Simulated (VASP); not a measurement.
# Ni3O (Pm-3m) in VASP: single point with PBE

Aim: the single point of Ni3O with PBE.

All numbers are computed with VASP 6.6.1; they aren't measurements. Logs are shortened: lines on timing, memory, paths and dates and some standing lists are left out, and cuts for length are marked.

## Step 1: The cell of the first run

The structure is cubic, space group Pm-3m (No. 221). Conventional cell: a = 3.738 Å, b = 3.738 Å, c = 3.738 Å, α = 90.00°, β = 90.00°, γ = 90.00°. Within 2.5 Å of Ni (site symmetry 4/mmm) lie 2 O at 1.87 Å. Within 2.5 Å of O (site symmetry m-3m) lie 6 Ni at 1.87 Å.

## Step 2: Single point, PBE

INCAR reads:

```
ALGO = Normal
EDIFF = 1E-6
ENCUT = 520
GGA = PE
ISIF = 2
ISMEAR = 0
LASPH = T
LCHARG = F
LREAL = F
LWAVE = F
NBANDS = 26
NELM = 80
PREC = Accurate
SIGMA = 0.1
```

KPOINTS reads:

```
k-points
0
Gamma
  12 12 12
```

POSCAR reads:

```
Ni3O
1.0
    3.7381292846      0.0000000000      0.0000000000
    0.0000000000      3.7381292846      0.0000000000
    0.0000000000      0.0000000000      3.7381292846
Ni O
3 1
Direct
    0.5000000000      0.0000000000      0.0000000000
    0.0000000000      0.5000000000      0.0000000000
    0.0000000000      0.0000000000      0.5000000000
    0.0000000000      0.0000000000      0.0000000000
```

Potentials or basis: VASP PAW PBE potentials, release 64 (Ni, O).

Started as:

```console
$ cat potpaw_PBE.64/Ni/POTCAR potpaw_PBE.64/O/POTCAR > POTCAR
$ mpirun -np 1 vasp_std > vasp.out
```

OUTCAR:

```text
EDIFF = 1E-6
   ENCUT = 520
   GGA = PE
   ISIF = 2
   ISMEAR = 0
   LASPH = T
   LREAL = F
   NELM = 80
   PREC = Accurate

 ion  position               nearest neighbor table
   1  0.500  0.000  0.000-   4 1.87   4 1.87   2 2.64   3 2.64   2 2.64   2 2.64   3 2.64   3 2.64
                             3 2.64   2 2.64
   2  0.000  0.500  0.000-   4 1.87   4 1.87   1 2.64   3 2.64   1 2.64   3 2.64   3 2.64   3 2.64
                             1 2.64   1 2.64
   3  0.000  0.000  0.500-   4 1.87   4 1.87   1 2.64   1 2.64   2 2.64   2 2.64   2 2.64   2 2.64
                             1 2.64   1 2.64
   4  0.000  0.000  0.000-   1 1.87   2 1.87   3 1.87   3 1.87   2 1.87   1 1.87

  LATTYP: Found a simple cubic cell.
 ALAT       =     3.7381292846

  Lattice vectors:

 A1 = (   3.7381292846,   0.0000000000,   0.0000000000)
 A2 = (   0.0000000000,   3.7381292846,   0.0000000000)
 A3 = (   0.0000000000,   0.0000000000,   3.7381292846)

Analysis of symmetry for initial positions (statically):
=====================================================================
 Subroutine PRICEL returns:
 Original cell was already a primitive cell.

 Routine SETGRP: Setting up the symmetry group for a
 simple cubic supercell.

 Subroutine GETGRP returns: Found 48 space group operations
 (whereof 48 operations were pure point group operations)
 out of a pool of 48 trial point group operations.

The static configuration has the point symmetry O_h .

Analysis of symmetry for dynamics (positions and initial velocities):
=====================================================================
 Subroutine PRICEL returns:
 Original cell was already a primitive cell.

 Routine SETGRP: Setting up the symmetry group for a
 simple cubic supercell.

 Subroutine GETGRP returns: Found 48 space group operations
 (whereof 48 operations were pure point group operations)
 out of a pool of 48 trial point group operations.

The dynamic configuration has the point symmetry O_h .

 Subroutine INISYM returns: Found 48 space group operations
 (whereof 48 operations are pure point group operations),
 and found     1 'primitive' translations

----------------------------------------------------------------------------------------

                                     Primitive cell

  volume of cell :      52.2352

  direct lattice vectors                    reciprocal lattice vectors
     3.738129285  0.000000000  0.000000000     0.267513487  0.000000000  0.000000000
     0.000000000  3.738129285  0.000000000     0.000000000  0.267513487  0.000000000
     0.000000000  0.000000000  3.738129285     0.000000000  0.000000000  0.267513487

  length of vectors
     3.738129285  3.738129285  3.738129285     0.267513487  0.267513487  0.267513487

  position of ions in fractional coordinates (direct lattice)
     0.500000000  0.000000000  0.000000000
     0.000000000  0.500000000  0.000000000
     0.000000000  0.000000000  0.500000000
     0.000000000  0.000000000  0.000000000

  ion indices of the primitive-cell ions
   primitive index   ion index
                 1           1
                 2           2
                 3           3
                 4           4

----------------------------------------------------------------------------------------

 KPOINTS: k-points

Automatic generation of k-mesh.
 Grid dimensions read from file:
 generate k-points for:   12   12   12

 Generating k-lattice:

  Cartesian coordinates                     Fractional coordinates (reciprocal lattice)
     0.022292791  0.000000000  0.000000000     0.083333333  0.000000000  0.000000000
     0.000000000  0.022292791  0.000000000     0.000000000  0.083333333  0.000000000
     0.000000000  0.000000000  0.022292791     0.000000000  0.000000000  0.083333333

  Length of vectors
     0.022292791  0.022292791  0.022292791

  Shift w.r.t. Gamma in fractional coordinates (k-lattice)
     0.000000000  0.000000000  0.000000000

 Subroutine IBZKPT returns following result:
 ===========================================

 Found     84 irreducible k-points:

 Following reciprocal coordinates:
            Coordinates               Weight
  0.000000  0.000000  0.000000      1.000000
  0.083333  0.000000  0.000000      6.000000
  0.166667  0.000000  0.000000      6.000000
  0.250000  0.000000  0.000000      6.000000
  0.333333  0.000000  0.000000      6.000000
  0.416667  0.000000  0.000000      6.000000
[... 16 lines left out ...]
  0.333333  0.333333  0.000000     12.000000
  0.416667  0.333333  0.000000     24.000000
 [... further k-points ...]
   k-points           NKPTS =     84   k-points in BZ     NKDIM =     84   number of bands    NBANDS=     26
   number of dos      NEDOS =    301   number of ions     NIONS =      4
   total plane-waves  NPLWV =  21952
   dimension x,y,z NGX =    28 NGY =   28 NGZ =   28
   dimension x,y,z NGXF=    56 NGYF=   56 NGZF=   56
   ions per type =               3   1
   NGX,Y,Z   is equivalent  to a cutoff of  12.45, 12.45, 12.45 a.u.
   NGXF,Y,Z  is equivalent  to a cutoff of  24.90, 24.90, 24.90 a.u.
 SYSTEM =  unknown system
   PREC   = accura    normal or accurate (medium, high low for compatibility)
   ISTART =      0    job   : 0-new  1-cont  2-samecut
   ICHARG =      2    charge: 1-file 2-atom 10-const
   ISPIN  =      1    spin polarized calculation?
   LNONCOLLINEAR =      F non collinear calculations
   LSORBIT =      F    spin-orbit coupling
   LASPH  =      T    aspherical Exc in radial PAW
   ENCUT  =  520.0 eV  38.22 Ry    6.18 a.u.   6.95  6.95  6.95*2*pi/ulx,y,z
   NELM   =     80;   NELMIN=  2; NELMDL= -5     # of ELM steps
   EDIFF  = 0.1E-05   stopping-criterion for ELM
   LREAL  =      F    real-space projection
   EDIFFG = 0.1E-04   stopping-criterion for IOM
   NSW    =      0    number of steps for IOM
   IBRION =     -1    ionic relax: 0-MD 1-quasi-New 2-CG
   NFREE  =      0    steps in history (QN), initial steepest desc. (CG)
   ISIF   =      2    stress and relaxation
   ISYM   =      2    0-nonsym 1-usesym 2-fastsym
   POTIM  = 0.5000    time-step for ionic-motion
   TEBEG  =    0.0;   TEEND  =   0.0 temperature during run
   PSTRESS=    0.0 pullay stress
   NELECT =      36.0000    total number of electrons
   NUPDOWN=      -1.0000    fix difference up-down
   EMIN   =  10.00;   EMAX   =-10.00  energy-range for DOS
   EFERMI =   0.00;   METHOD = LEGACY
   ISMEAR =     0;   SIGMA  =   0.10  broadening in eV -4-tet -1-fermi 0-gaus
   EFERMI_NEDOS =   21; number of points for ismear=-14 and -15
   IALGO  =     38    algorithm
   IMIX   =      4    mixing-type and parameters
     AMIX     =   0.40;   BMIX     =  1.00
     AMIX_MAG =   1.60;   BMIX_MAG =  1.00
  volume/ion in A,a.u.               =      13.06        88.13
  Fermi-wavevector in a.u.,A,eV,Ry     =   1.446066  2.732668 28.451223  2.091106
  Thomas-Fermi vector in A             =   2.564176
   LORBIT       =      0    0 simple, 1 ext, 2 COOP (PROOUT), +10 PAW based schemes
   GGA     = PE    functional components
   LHFCALC =     F    Hartree Fock is set to
   AEXX    =    0.0000 exact exchange contribution
   IVDW    =     0    specifies the selected vdW correction
   LEPSILON=     F    determine dielectric tensor
   LRPA    =     F    only Hartree local field effects (RPA)
 non-spin polarized calculation
 Gauss-broadening in eV      SIGMA  =   0.10
  energy-cutoff  :      520.00
  volume of cell :       52.24
 maximum number of plane-waves:      1434
 NGX is ok and might be reduce to    28
   NGX = 13   NGY = 13   NGZ = 13

 number of electron      35.9999920 magnetization

 Free energy of the ion-electron system (eV)
  ---------------------------------------------------
  ext. energy  EPLUGINS =         0.00000000
  ---------------------------------------------------
  free energy    TOTEN  =       -20.73516725 eV

  energy without entropy =      -20.70788146  energy(sigma->0) =      -20.72152435

 E-fermi :   5.8094     XC(G=0): -11.1766

 val. band max:        5.8080378597   @ k =   0.1667   0.0833   0.0833
 cond. band min:       5.8146787132   @ k =   0.1667   0.0833   0.0000
 fundamental gap:      0.0066408535
 Fermi energy:         5.8093705362

 k-point     1 :       0.0000    0.0000    0.0000
  band No.  band energies     occupation
      1     -16.8109      2.00000
      2      -1.5943      2.00000
      3      -1.5943      2.00000
      4      -1.5943      2.00000
      5       0.8651      2.00000
      6       2.8593      2.00000
[... 18 lines left out ...]
     25      12.9692      0.00000
     26      18.8133      0.00000

 k-point     2 :       0.0833    0.0000    0.0000
  band No.  band energies     occupation
      1     -16.7942      2.00000
      2      -1.7539      2.00000
      3      -1.6153      2.00000
      4      -1.6153      2.00000
      5       0.9516      2.00000
      6       2.8679      2.00000
[... 18 lines left out ...]
     25      13.8629      0.00000
     26      19.0223      0.00000

 k-point     3 :       0.1667    0.0000    0.0000
  band No.  band energies     occupation
      1     -16.7481      2.00000
      2      -2.1487      2.00000
      3      -1.6712      2.00000
      4      -1.6712      2.00000
      5       1.1837      2.00000
      6       2.8919      2.00000
[... 18 lines left out ...]
     25      14.9580      0.00000
     26      18.2453      0.00000

 k-point     4 :       0.2500    0.0000    0.0000
  band No.  band energies     occupation
      1     -16.6840      2.00000
      2      -2.6215      2.00000
      3      -1.7442      2.00000
      4      -1.7442      2.00000
      5       1.5227      2.00000
      6       2.9257      2.00000
[... 18 lines left out ...]
     25      15.9757      0.00000
     26      17.1769      0.00000

 k-point     5 :       0.3333    0.0000    0.0000
  band No.  band energies     occupation
      1     -16.6184      2.00000
      2      -3.0436      2.00000
      3      -1.8137      2.00000
      4      -1.8137      2.00000
      5       1.9414      2.00000
      6       2.9608      2.00000
[... 18 lines left out ...]
     25      16.1753      0.00000
     26      16.6007      0.00000

 k-point     6 :       0.4167    0.0000    0.0000
  band No.  band energies     occupation
      1     -16.5692      2.00000
      2      -3.3296      2.00000
      3      -1.8626      2.00000
      4      -1.8626      2.00000
      5       2.4033      2.00000
      6       2.9873      2.00000
[... 427 lines left out ...]
 k-point    21 :       0.4167    0.2500    0.0000
  band No.  band energies     occupation
      1     -16.4407      2.00000
      2      -3.3920      2.00000
      3      -2.7787      2.00000
      4      -2.0013      2.00000
      5       2.8534      2.00000
      6       3.3847      2.00000
[... 18 lines left out ...]
     25      15.7548      0.00000
     26      16.4421      0.00000

 k-point    22 :       0.5000    0.2500    0.0000
  band No.  band energies     occupation
      1     -16.4223      2.00000
      2      -3.4901      2.00000
      3      -2.7897      2.00000
      4      -2.0181      2.00000
      5       3.2222      2.00000
      6       3.2290      2.00000
[... 18 lines left out ...]
     25      15.3518      0.00000
     26      17.1769      0.00000

 k-point    23 :       0.3333    0.3333    0.0000
  band No.  band energies     occupation
      1     -16.4238      2.00000
      2      -3.1537      2.00000
      3      -3.1438      2.00000
      4      -2.0198      2.00000
      5       2.7829      2.00000
      6       3.5452      2.00000
[... 18 lines left out ...]
     25      16.0645      0.00000
     26      16.3566      0.00000

 k-point    24 :       0.4167    0.3333    0.0000
  band No.  band energies     occupation
      1     -16.3743      2.00000
      2      -3.4227      2.00000
      3      -3.1738      2.00000
      4      -2.0661      2.00000
      5       3.1262      2.00000
      6       3.6129      2.00000
[... 18 lines left out ...]
     25      15.6926      0.00000
     26      16.9918      0.00000

 [... further k-points ...]
[... 5 lines left out ...]
  --------------------------------------------------------------------------------------
  -------------------------------------------------------------------------------------
  Total        0.2086311      0.2086311      0.2086311      0.0000000      0.0000000     -0.0000000
  in kB        6.3992149      6.3992149      6.3992149      0.0000000      0.0000000     -0.0000000
  external PRESSURE =       6.3992149 kB  Pullay stress =       0.0000000 kB

 VOLUME and BASIS-vectors are now :
 -----------------------------------------------------------------------------
  energy-cutoff  :      520.00
  volume of cell :       52.24
      direct lattice vectors                 reciprocal lattice vectors
     3.738129285  0.000000000  0.000000000     0.267513487  0.000000000  0.000000000
     0.000000000  3.738129285  0.000000000     0.000000000  0.267513487  0.000000000
     0.000000000  0.000000000  3.738129285     0.000000000  0.000000000  0.267513487

 POSITION                                       TOTAL-FORCE (eV/Angst)
 -----------------------------------------------------------------------------------
      1.86906      0.00000      0.00000         0.000000      0.000000      0.000000
      0.00000      1.86906      0.00000         0.000000      0.000000      0.000000
      0.00000      0.00000      1.86906         0.000000      0.000000      0.000000
      0.00000      0.00000      0.00000         0.000000      0.000000      0.000000
 -----------------------------------------------------------------------------------
    total drift:                                0.000000      0.000000     -0.000000

  FREE ENERGIE OF THE ION-ELECTRON SYSTEM (eV)
  ---------------------------------------------------
  free  energy   TOTEN  =       -20.7351672489 eV

  energy  without entropy=      -20.7078814559  energy(sigma->0) =      -20.72152435
```

It took 40 s on 1 thread of Intel Xeon 6975P-C (Granite Rapids), shared host; peak memory 0.22 GiB.

What came out:

- Free energy: -20.7352 eV
- Pressure: 0.6 GPa
- Band gap on the k mesh: zero (band 18 reaches 6.74 eV, above the bottom of band 19 at 5.53 eV)

Caveat: the run has no spin polarisation.
